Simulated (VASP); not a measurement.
Write the native input for VASP 6.6.1 that does the following.

```yaml
Task: single point
Functional: PBE
Potentials_or_basis: VASP PAW PBE potentials, release 64 (Si, Ba_sv)
Cutoff: 500 eV
k_mesh: 8 × 8 × 8
Occupations: fermi-dirac, width 0.1 eV
Spin: no spin polarisation
Dipole_correction: no
Further_INCAR_settings: ALGO = Normal; EDIFF = 1e-06; NBANDS = 21
```

The structure of BaSi4 lies in POSCAR:

```
BaSi4
1.0
    0.0000000000      4.4138020000      0.0000000000
    4.4138020000      0.0000000000      0.0000000000
    2.2069010000      2.2069010000     -5.2317110000
Si Ba
4 1
Direct
    0.7500000000      0.2500000000      0.5000000000
    0.2500000000      0.7500000000      0.5000000000
    0.3770000000      0.3770000000      0.2460000000
    0.6230000000      0.6230000000      0.7540000000
    0.0000000000      0.0000000000      0.0000000000
```

The input as run:

INCAR

```
  ALGO = Normal
  EDIFF = 1E-6
  ENCUT = 500
  GGA = PE
  GGA_COMPAT = False
  ISIF = 2
  ISMEAR = -1
  LASPH = True
  LCHARG = False
  LREAL = False
  LWAVE = False
  NBANDS = 21
  NELM = 120
  PREC = Accurate
  SIGMA = 0.1
```

KPOINTS

```
k-points
0
Gamma
  8 8 8
```

Potentials or basis: VASP PAW PBE potentials, release 64 (Si, Ba_sv).

Run with:

```sh
$ cat potpaw_PBE.64/Si/POTCAR potpaw_PBE.64/Ba_sv/POTCAR > POTCAR
$ mpirun -np 1 vasp_std > vasp.out
```

It gave:

```json
{
 "Pressure": "1.8 GPa",
 "Largest force": "1.226 eV/Å",
 "Band gap on the k mesh": "zero (bands 13 and 14 overlap by 2.75 eV)"
}
```

Caveat: spin-orbit coupling is left out, which moves the levels of the heavy elements; forces of over 1 eV/Å act on the atoms, so gaps and moduli don't describe the material at rest.

Wall time 82 s on 1 thread of Intel(R) Xeon(R) Processor (Emerald Rapids), with other jobs on the host, peak memory 0.28 GiB.
